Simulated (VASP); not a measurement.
Here is a VASP 6.6.1 calculation.

File INCAR:

```
  PREC = Accurate
  ENCUT = 520
  EDIFF = 1E-7
  ISMEAR = -1
  SIGMA = 0.1
  LREAL = F
  LASPH = T
  NELM = 60
  ALGO = Normal
  ISIF = 2
  LWAVE = F
  LCHARG = F
  GGA = PE
  NBANDS = 10
```

KPOINTS

```
Automatic mesh
0
Gamma
  26 26 26
```

File POSCAR:

```
Fe
1.0
    0.0000000000      1.7255340921      1.7255340921
    1.7255340921      0.0000000000      1.7255340921
    1.7255340921      1.7255340921      0.0000000000
Fe
1
Direct
    0.0000000000      0.0000000000      0.0000000000
```

Potentials or basis: VASP PAW PBE potentials, release 64 (Fe).

Run with:

```bash
$ cat potpaw_PBE.64/Fe/POTCAR > POTCAR
$ mpirun -np 1 vasp_std > vasp.out
```

Question: Estimate the pressure.

Answer: -0.5 GPa.

Question: Predict the band gap on the k mesh.

Answer: Zero (band 4 reaches 8.02 eV, above the bottom of band 5 at 5.92 eV).

Caveat: the run has no spin polarisation. Spin polarisation is off, so any magnetic state and its effect on volume and gap are missing.

The PBE single point behind this took 34 s of wall time on one MPI rank of Intel Xeon Platinum 8259CL (Skylake/Cascade Lake). The host was shared, so the time is rough.
